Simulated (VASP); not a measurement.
Wanted: the native input for a VASP 6.6.1 run.

* Task: single point
* Functional: PBE
* Potentials or basis: VASP PAW PBE potentials, release 64 (Pt, H)
* Cutoff: 520 eV
* k mesh: 6 × 6 × 1
* Occupations: gaussian, width 0.1 eV
* Spin: no spin polarisation
* Dipole correction: yes
* Further INCAR settings: ALGO = Normal; EDIFF = 1e-07; NBANDS = 74

The structure of HPt6 lies in POSCAR:

```
HPt6
1.0
    5.6143281343      0.0000000000      0.0000000000
   -2.8071640672      4.8621507895      0.0000000000
    0.0000000000      0.0000000000     22.6192653717
Pt H
12 2
Direct
    0.3333333333      0.1666666667      0.1768404028
    0.3333333333      0.6666666667      0.1768404028
    0.8333333333      0.1666666667      0.1768404028
    0.8333333333      0.6666666667      0.1768404028
    0.1666666667      0.3333333333      0.2789526245
    0.1666666667      0.8333333333      0.2789526245
    0.6666666667      0.3333333333      0.2789526245
    0.6666666667      0.8333333333      0.2789526245
    0.0000000000      0.0000000000      0.3810585901
    0.0000000000      0.5000000000      0.3810585901
    0.5000000000      0.0000000000      0.3810585901
    0.5000000000      0.5000000000      0.3810585901
    0.1892758446      0.3785516892      0.4716892966
    0.3107241554      0.6214483108      0.4716892966
```

One way to write it, as run:

INCAR

```
PREC = Accurate
ENCUT = 520
EDIFF = 1E-7
ISMEAR = 0
SIGMA = 0.1
LREAL = F
LASPH = T
NELM = 80
ALGO = Normal
ISIF = 2
LWAVE = F
LCHARG = F
LDIPOL = T
IDIPOL = 3
DIPOL = 0.5 0.5 0.306
GGA = PE
NBANDS = 74
```

KPOINTS

```
Automatic mesh
0
Gamma
  6 6 1
```

Potentials or basis: VASP PAW PBE potentials, release 64 (Pt, H).

The run is started by

```bash
$ cat potpaw_PBE.64/Pt/POTCAR potpaw_PBE.64/H/POTCAR > POTCAR
$ mpirun -np 1 vasp_std > vasp.out
```

It gave:

```
Largest force          : 3.170 eV/Å
Band gap on the k mesh : zero (bands 61 and 62 overlap by 0.76 eV)
```

Caveat: spin-orbit coupling is left out, which moves the levels of the heavy elements.

Run time: 74 min on 1 thread of Intel Xeon 8259CL, with other jobs on the host, peak memory 0.88 GiB.
